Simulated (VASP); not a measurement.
# PbS (Fm-3m) in VASP: G0W0 quasiparticle levels with LDA

Aim: the G0W0 quasiparticle levels of PbS with LDA.

Program: VASP 6.6.1. These are calculated values, not measurements. Logs are shortened: lines on timing, memory, paths and dates and some standing lists are left out, and cuts for length are marked.

## Step 1: The cell of the first run

The structure is cubic, space group Fm-3m (No. 225). Conventional cell: a = 5.974 Å, b = 5.974 Å, c = 5.974 Å, α = 90.00°, β = 90.00°, γ = 90.00°. Pb (site symmetry m-3m) has 6 S at 2.99 Å within 3.9 Å. Within 3.9 Å of S (site symmetry m-3m) lie 6 Pb at 2.99 Å.

## Step 2: G0W0 quasiparticle levels, LDA

Input file POSCAR:

```
PbS
1.0
    0.0000000000      2.9872326629      2.9872326629
    2.9872326629      0.0000000000      2.9872326629
    2.9872326629      2.9872326629      0.0000000000
Pb S
1 1
Direct
    0.0000000000      0.0000000000      0.0000000000
    0.5000000000      0.5000000000      0.5000000000
```

Input file INCAR.step1:

```
PREC = Accurate
ENCUT = 500
EDIFF = 1E-8
ISMEAR = 0
SIGMA = 0.01
LREAL = False
LASPH = True
NELM = 60
ALGO = Normal
LWAVE = True
LCHARG = False
GGA = CA
```

Input file INCAR.step2:

```
PREC = Accurate
ENCUT = 500
EDIFF = 1E-8
ISMEAR = 0
SIGMA = 0.01
LREAL = False
LASPH = True
NELM = 1
ALGO = Exact
LWAVE = True
LCHARG = False
GGA = CA
NBANDS = 211
LOPTICS = True
ISTART = 1
```

Input file INCAR.step3:

```
PREC = Accurate
ENCUT = 500
EDIFF = 1E-8
ISMEAR = 0
SIGMA = 0.01
LREAL = False
LASPH = True
ALGO = EVGW0
LWAVE = False
LCHARG = False
GGA = CA
NELMGW = 1
NBANDS = 211
ENCUTGW = 140.0
NOMEGA = 96
PRECFOCK = Fast
ISTART = 1
NBANDSGW = 19
OMEGAMAX = 20
```

Input file KPOINTS:

```
Automatic mesh
0
Gamma
  4 4 4
```

Potentials or basis: VASP PAW LDA potentials, release 64 (Pb_d_GW, S_GW).

Command:

```bash
> cat potpaw_LDA.64/Pb_d_GW/POTCAR potpaw_LDA.64/S_GW/POTCAR > POTCAR
> cp INCAR.step1 INCAR
> mpirun -np 1 vasp_std > vasp.out
> cp INCAR.step2 INCAR
> mpirun -np 1 vasp_std > vasp.out
> cp INCAR.step3 INCAR
> mpirun -np 1 vasp_std > vasp.out
```

OUTCAR:

```text
PREC = Accurate
   ENCUT = 500
   EDIFF = 1E-8
   ISMEAR = 0
   LREAL = False
   LASPH = True
   GGA = CA
   NELMGW = 1
   ENCUTGW = 140.0
   PRECFOCK = Fast
   ISTART = 1

 ion  position               nearest neighbor table
   1  0.000  0.000  0.000-
   2  0.500  0.500  0.500-

  LATTYP: Found a face centered cubic cell.
 ALAT       =     5.9744653258

  Lattice vectors:

 A1 = (   0.0000000000,   2.9872326629,   2.9872326629)
 A2 = (   2.9872326629,   0.0000000000,   2.9872326629)
 A3 = (   2.9872326629,   2.9872326629,   0.0000000000)

Analysis of symmetry for initial positions (statically):
=====================================================================
 Subroutine PRICEL returns:
 Original cell was already a primitive cell.

 Routine SETGRP: Setting up the symmetry group for a
 face centered cubic supercell.

 Subroutine GETGRP returns: Found 48 space group operations
 (whereof 48 operations were pure point group operations)
 out of a pool of 48 trial point group operations.

The static configuration has the point symmetry O_h .

Analysis of symmetry for dynamics (positions and initial velocities):
=====================================================================
 Subroutine PRICEL returns:
 Original cell was already a primitive cell.

 Routine SETGRP: Setting up the symmetry group for a
 face centered cubic supercell.

 Subroutine GETGRP returns: Found 48 space group operations
 (whereof 48 operations were pure point group operations)
 out of a pool of 48 trial point group operations.

The dynamic configuration has the point symmetry O_h .

 Subroutine INISYM returns: Found 48 space group operations
 (whereof 48 operations are pure point group operations),
 and found     1 'primitive' translations

----------------------------------------------------------------------------------------

                                     Primitive cell

  volume of cell :      53.3135

  direct lattice vectors                    reciprocal lattice vectors
     0.000000000  2.987232663  2.987232663    -0.167378995  0.167378995  0.167378995
     2.987232663  0.000000000  2.987232663     0.167378995 -0.167378995  0.167378995
     2.987232663  2.987232663  0.000000000     0.167378995  0.167378995 -0.167378995

  length of vectors
     4.224584946  4.224584946  4.224584946     0.289908923  0.289908923  0.289908923

  position of ions in fractional coordinates (direct lattice)
     0.000000000  0.000000000  0.000000000
     0.500000000  0.500000000  0.500000000

  ion indices of the primitive-cell ions
   primitive index   ion index
                 1           1
                 2           2

----------------------------------------------------------------------------------------

 KPOINTS: Automatic mesh

Automatic generation of k-mesh.
 Grid dimensions read from file:
 generate k-points for:    4    4    4

 Generating k-lattice:

  Cartesian coordinates                     Fractional coordinates (reciprocal lattice)
    -0.041844749  0.041844749  0.041844749     0.250000000  0.000000000  0.000000000
     0.041844749 -0.041844749  0.041844749     0.000000000  0.250000000  0.000000000
     0.041844749  0.041844749 -0.041844749     0.000000000  0.000000000  0.250000000

  Length of vectors
     0.072477231  0.072477231  0.072477231

  Shift w.r.t. Gamma in fractional coordinates (k-lattice)
     0.000000000  0.000000000  0.000000000

 Subroutine IBZKPT returns following result:
 ===========================================

 Found      8 irreducible k-points:

 Following reciprocal coordinates:
            Coordinates               Weight
  0.000000  0.000000  0.000000      1.000000
  0.250000  0.000000  0.000000      8.000000
  0.500000  0.000000  0.000000      4.000000
  0.250000  0.250000  0.000000      6.000000
  0.500000  0.250000  0.000000     24.000000
 -0.250000  0.250000  0.000000     12.000000
  0.500000  0.500000  0.000000      3.000000
 -0.250000  0.500000  0.250000      6.000000
   k-points           NKPTS =      8   k-points in BZ     NKDIM =     64   number of bands    NBANDS=    211
   number of dos      NEDOS =    301   number of ions     NIONS =      2
   total plane-waves  NPLWV =  32768
   dimension x,y,z NGX =    32 NGY =   32 NGZ =   32
   dimension x,y,z NGXF=    64 NGYF=   64 NGZF=   64
   ions per type =               1   1
   NGX,Y,Z   is equivalent  to a cutoff of  12.59, 12.59, 12.59 a.u.
   NGXF,Y,Z  is equivalent  to a cutoff of  25.19, 25.19, 25.19 a.u.
 SYSTEM =  unknown system
   PREC   = accura    normal or accurate (medium, high low for compatibility)
   ISTART =      1    job   : 0-new  1-cont  2-samecut
   ICHARG =      0    charge: 1-file 2-atom 10-const
   ISPIN  =      1    spin polarized calculation?
   LNONCOLLINEAR =      F non collinear calculations
   LSORBIT =      F    spin-orbit coupling
   LASPH  =      T    aspherical Exc in radial PAW
   ENCUT  =  500.0 eV  36.75 Ry    6.06 a.u.   7.70  7.70  7.70*2*pi/ulx,y,z
   NELM   =     60;   NELMIN=  2; NELMDL=  0     # of ELM steps
   EDIFF  = 0.1E-07   stopping-criterion for ELM
   LREAL  =      F    real-space projection
   EDIFFG = 0.1E-06   stopping-criterion for IOM
   NSW    =      0    number of steps for IOM
   IBRION =     -1    ionic relax: 0-MD 1-quasi-New 2-CG
   NFREE  =      0    steps in history (QN), initial steepest desc. (CG)
   ISIF   =      0    stress and relaxation
   ISYM   =      3    0-nonsym 1-usesym 2-fastsym
   POTIM  = 0.5000    time-step for ionic-motion
   TEBEG  =    0.0;   TEEND  =   0.0 temperature during run
   PSTRESS=    0.0 pullay stress
   NELECT =      22.0000    total number of electrons
   NUPDOWN=      -1.0000    fix difference up-down
   EMIN   =  10.00;   EMAX   =-10.00  energy-range for DOS
   EFERMI =   0.00;   METHOD = LEGACY
   ISMEAR =     0;   SIGMA  =   0.01  broadening in eV -4-tet -1-fermi 0-gaus
   EFERMI_NEDOS =   21; number of points for ismear=-14 and -15
   IALGO  =     38    algorithm
   IMIX   =      4    mixing-type and parameters
     AMIX     =   0.40;   BMIX     =  1.00
     AMIX_MAG =   1.60;   BMIX_MAG =  1.00
  volume/ion in A,a.u.               =      26.66       179.89
  Fermi-wavevector in a.u.,A,eV,Ry     =   1.218812  2.303220 20.211487  1.485502
  Thomas-Fermi vector in A             =   2.354086
   LORBIT       =      0    0 simple, 1 ext, 2 COOP (PROOUT), +10 PAW based schemes
   GGA     = CA    functional components
   LHFCALC =     T    Hartree Fock is set to
   PRECFOCK=fast      Normal, Fast or Accurate (Low or Medium for compatibility)
   ENCUT4O =  -1.0   cutoff for four orbital integrals eV
   NKREDX  =     1    reduce k-point grid by
   NKREDY  =     1    reduce k-point grid by
   NKREDZ  =     1    reduce k-point grid by
   AEXX    =    1.0000 exact exchange contribution
   HFSCREEN=    0.0000 screening length (either q_TF or 0.3 A-1)
   HFSCREENC=   0.0000 screening length for correlation (either q_TF or 0.3 A-1)
   ENCUTFOCK=  -1.0 apply spherical cutoff to Coloumb kernel
   IVDW    =     0    specifies the selected vdW correction
   LEPSILON=     F    determine dielectric tensor
   LRPA    =     F    only Hartree local field effects (RPA)
   LRPAFORCE           =     F    calculate RPA forces
   ENCUTGW             = 140.0    cutoff for response function in eV
   ENCUTGWSOFT         = 112.0    soft cutoff for Coulomb kernel in GW response function in eV
   ENCUTLF             =  -1.0    cutoff for local field effects
   NELMGW              =     1    number of iterations in solving QP/BSE equation
   NELMHF              =     1    number of iterations in the inner HF iteration
   NKREDLFX            =     1    NKREDLFY  =   1   NKREDLFZ  =   1
 non-spin polarized calculation
 Gauss-broadening in eV      SIGMA  =   0.01
  energy-cutoff  :      500.00
  volume of cell :       53.31
 maximum number of plane-waves:      1363
 NGX is ok and might be reduce to    32
   NGX = 15   NGY = 15   NGZ = 15
 maximum number of plane-waves:       210
 NGX is ok and might be reduce to    18

 QP shifts <psi_nk| G(iteration)W_0 |psi_nk>: iteration 1
 for sc-GW calculations column KS-energies equals QP-energies in previous step
 and V_xc(KS)=  KS-energies - (<T + V_ion + V_H > + <T+V_H+V_ion>^1  + <V_x>^1)

 k-point   1 :       0.0000    0.0000    0.0000
  band No.  KS-energies  QP-energies   sigma(KS)   V_xc(KS)     V^pw_x(r,r')   Z            occupation Imag(sigma)

      1    -135.4641    -158.3740     -27.9340       6.2331     -36.1231       0.6705       2.0000       0.5719
      2     -13.3860     -20.3570     -20.0545      -9.8261     -25.1861       0.6815       2.0000       0.2286
      3     -13.3860     -20.3570     -20.0545      -9.8261     -25.1861       0.6815       2.0000       0.2286
      4     -13.3860     -20.3570     -20.0545      -9.8261     -25.1861       0.6815       2.0000       0.2286
      5     -13.3764     -20.3690     -20.1027      -9.8697     -25.2925       0.6833       2.0000       0.2537
      6     -13.3764     -20.3690     -20.1027      -9.8697     -25.2925       0.6833       2.0000       0.2537
[... 11 lines left out ...]
     18      11.8051      11.8083      -6.9946      -6.9989      -1.7523       0.7527       0.0000      -0.2610
     19      12.3206      12.0174      -9.3959      -8.9869      -3.9668       0.7415       0.0000      -0.3155

 k-point   2 :       0.2500    0.0000    0.0000
  band No.  KS-energies  QP-energies   sigma(KS)   V_xc(KS)     V^pw_x(r,r')   Z            occupation Imag(sigma)

      1    -135.4640    -158.4773     -27.9340       6.2337     -36.1231       0.6735       2.0000       0.5720
      2     -13.3929     -20.3640     -20.0691      -9.8588     -25.2551       0.6828       2.0000       0.2622
      3     -13.3929     -20.3640     -20.0691      -9.8588     -25.2551       0.6828       2.0000       0.2622
      4     -13.3839     -20.3687     -20.0526      -9.8256     -25.1854       0.6830       2.0000       0.2328
      5     -13.3620     -20.3738     -20.1008      -9.8428     -25.2445       0.6835       2.0000       0.2359
      6     -13.3620     -20.3738     -20.1008      -9.8428     -25.2445       0.6835       2.0000       0.2359
[... 11 lines left out ...]
     18      14.9233      14.8117      -8.8815      -8.7348      -3.0586       0.7600       0.0000      -0.5727
     19      15.2491      15.1659     -10.8307     -10.7236      -4.6476       0.7767       0.0000      -0.7453

 k-point   3 :       0.5000    0.0000    0.0000
  band No.  KS-energies  QP-energies   sigma(KS)   V_xc(KS)     V^pw_x(r,r')   Z            occupation Imag(sigma)

      1    -135.4639    -158.4771     -27.9340       6.2341     -36.1230       0.6735       2.0000       0.5720
      2     -13.4067     -20.3621     -20.0496      -9.8632     -25.2540       0.6828       2.0000       0.2798
      3     -13.4067     -20.3621     -20.0496      -9.8632     -25.2540       0.6828       2.0000       0.2798
      4     -13.3828     -20.3636     -20.0482      -9.8249     -25.1825       0.6828       2.0000       0.2373
      5     -13.3404     -20.3937     -20.1312      -9.8444     -25.2666       0.6857       2.0000       0.2343
      6     -13.3404     -20.3937     -20.1312      -9.8444     -25.2666       0.6857       2.0000       0.2343
[... 11 lines left out ...]
     18      13.6451      13.7401      -9.7118      -9.8393      -4.0319       0.7447       0.0000      -0.4086
     19      15.6101      15.2286      -9.3306      -8.8293      -3.1691       0.7610       0.0000      -0.7062

 k-point   4 :       0.2500    0.2500    0.0000
  band No.  KS-energies  QP-energies   sigma(KS)   V_xc(KS)     V^pw_x(r,r')   Z            occupation Imag(sigma)
[... 64 lines left out ...]
     18      13.8498      13.8411      -9.9359      -9.9241      -4.1594       0.7392       0.0000      -0.4242
     19      14.8247      14.7499     -10.2271     -10.1250      -4.0786       0.7324       0.0000      -0.5684

 k-point   7 :       0.5000    0.5000    0.0000
  band No.  KS-energies  QP-energies   sigma(KS)   V_xc(KS)     V^pw_x(r,r')   Z            occupation Imag(sigma)

      1    -135.4640    -158.3826     -27.9339       6.2334     -36.1231       0.6708       2.0000       0.5718
      2     -13.5178     -20.0493     -19.6716      -9.9650     -25.1402       0.6729       2.0000       0.3375
      3     -13.4104     -20.3408     -20.0086      -9.8183     -25.1478       0.6801       2.0000       0.2306
      4     -13.3517     -20.3823     -20.1355      -9.8735     -25.3235       0.6851       2.0000       0.2561
      5     -13.3276     -20.3932     -20.1399      -9.8367     -25.2607       0.6858       2.0000       0.2283
      6     -13.3276     -20.3932     -20.1399      -9.8367     -25.2607       0.6858       2.0000       0.2283
[... 11 lines left out ...]
     18      15.4107      15.6194     -10.4876     -10.7688      -4.1360       0.7423       0.0000      -0.5589
     19      15.4574      15.3457      -9.8249      -9.6897      -4.0006       0.8267       0.0000      -0.7244

 k-point   8 :      -0.2500    0.5000    0.2500
  band No.  KS-energies  QP-energies   sigma(KS)   V_xc(KS)     V^pw_x(r,r')   Z            occupation Imag(sigma)

      1    -135.4639    -158.5730     -27.9340       6.2343     -36.1230       0.6763       2.0000       0.5719
      2     -13.4768     -20.1185     -19.7838      -9.9435     -25.1848       0.6749       2.0000       0.3170
      3     -13.3746     -20.3808     -20.1019      -9.8758     -25.3091       0.6851       2.0000       0.2775
      4     -13.3702     -20.3773     -20.0725      -9.8273     -25.2021       0.6839       2.0000       0.2303
      5     -13.3702     -20.3773     -20.0725      -9.8273     -25.2021       0.6839       2.0000       0.2303
      6     -13.3275     -20.4205     -20.1398      -9.8366     -25.2608       0.6884       2.0000       0.2294
[... 11 lines left out ...]
     18      15.4010      15.6371     -10.4579     -10.7818      -4.1228       0.7290       0.0000      -0.5429
     19      15.9556      16.0266     -11.1662     -11.2532      -4.9196       0.8155       0.0000      -0.7342
```

Wall time 12 min (1 thread of Intel Xeon 6975P-C (Granite Rapids), shared host); peak memory 0.62 GiB.

Results:

* Quasiparticle gap: 0.72 eV
* Least direct quasiparticle gap: 0.72 eV
* Band gap of the starting levels on the mesh: 0.28 eV
* Least direct gap of the starting levels on the mesh: 0.28 eV

Caveat: the k points lie up to 0.46 Å⁻¹ apart; bands, screening cutoff and mesh are small and nothing is extrapolated, so the quasiparticle values aren't converged; spin-orbit coupling is left out, which moves the levels of the heavy elements.
